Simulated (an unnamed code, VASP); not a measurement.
B7P in VASP and in the unnamed code

```xyz
8
Lattice="0.0000 2.9967 2.9967 2.9967 0.0000 2.9967 2.9967 2.9967 0.0000" Properties=species:S:1:pos:R:3 pbc="T T T"
B     2.9967    2.9967    2.9967
B     0.0000    1.4983    1.4983
B     1.4983    2.9967    1.4983
B     2.9967    1.4983    1.4983
B     1.4983    0.0000    1.4983
B     1.4983    1.4983    2.9967
B     1.4983    1.4983    0.0000
P     0.0000    0.0000    0.0000
```

Change from the starting cell: species swapped into the CuPt7 type (Fm-3m, No. 225).

Alike in both runs: functional PBE; k mesh 12 × 12 × 12; occupations gaussian, width 0.1 eV; no spin polarisation.

The unnamed code relaxed the structure, and its values are those at the end. VASP's run is a single point on that final structure, the one shown.

|  | VASP | unnamed code |
| --- | --- | --- |
| version | VASP 6.6.1 | unnamed code |
| potentials or method | VASP PAW PBE potentials, release 64 (B, P) | scalar-relativistic, plane waves, PAW |
| plane-wave cutoff (eV) | 520 | 420 |
| valence electrons in the cell | 26 | 26 |

VASP gave:

```
gap on the k mesh at the Fermi level (eV) : none
pressure (GPa)                            : -0.3
```

**Question.** Estimate the unnamed code's values.

**Answer.** gap on the k mesh at the Fermi level (eV): none; pressure (GPa): 0.0.

A gap of «none» marks a metal or a gap that the smearing closes. The functional is the same, so the differences come from potentials, cutoffs and numerics.

Cost of the runs:

|  | VASP | unnamed code |
| --- | --- | --- |
| wall time | not given | 12 s |
| run on | 1 core | 1 thread |
| processor | Intel Xeon Platinum 8259CL (Skylake/Cascade Lake) | Intel Xeon 6975P-C (Granite Rapids) |
| launch command | `mpirun -np 1 vasp_std > vasp.out` | `dft run input.yaml --threads 1 --pin off --max-ram 2048MiB --backend cpu --events-out ev --progress --plain --runs-dir out` |

Each run was timed once on a host shared with other jobs, which can slow it. The unnamed code's time covers its whole relaxation, of 4 steps. The unnamed code was a development build. These times show the scale of the cost.
